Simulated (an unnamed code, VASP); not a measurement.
**Two plane-wave programs on Nb2InSe**

```
Nb In Se
1.0
     3.21963    0.00000    0.00000
    -1.60982    2.78828    0.00000
     0.00000    0.00000    8.48715
Nb In Se
2 1 1
Cartesian
  1.6098 0.9294 6.1053
  1.6098 0.9294 2.3818
  0.0000 0.0000 0.0000
  0.0000 1.8589 4.2436
```

Change from the starting cell: species swapped into the Mn2SbAs type (P-6m2, No. 187).

Alike in both runs: functional PBE; k mesh 6 × 6 × 4; occupations gaussian, width 0.1 eV; no spin polarisation.

The unnamed code relaxed the structure, and its values are those at the end. VASP's run is a single point on that final structure, the one shown.

|  | VASP | unnamed code |
| --- | --- | --- |
| version | VASP 6.6.1 | unnamed code |
| potentials or method | VASP PAW PBE potentials, release 64 (Nb_sv, In_d, Se) | scalar-relativistic, plane waves, PAW |
| plane-wave cutoff (eV) | 520 | 420 |
| valence electrons in the cell | 45 | 55 |

VASP gave:

* gap on the k mesh at the Fermi level (eV): none
* pressure (GPa): -0.3
* rms of the force components (eV/Å): 0.008

Problem. What did the unnamed code give for the same quantities?

Solution. gap on the k mesh at the Fermi level (eV): none; pressure (GPa): -0.2; rms of the force components (eV/Å): 0.009.

A gap of «none» marks a metal or a gap that the smearing closes. VASP's potentials hold 45 valence electrons a cell and the unnamed code's 55, so a difference there can come from the potentials and not from the codes.

The k mesh is coarse, so the values compare programs but aren't converged.

Time and hardware:

- unnamed code: 190 s of wall time on 1 thread of an Arm Neoverse N1, started by `dft run input.yaml --threads 1 --pin off --max-ram 2560MiB --backend cpu --events-out ev --progress --plain --runs-dir out`.

Each run was timed once on a shared host, so it is rough. The unnamed code's time covers its whole relaxation, of 16 steps. The unnamed code was a development build. These times show the scale of the cost.
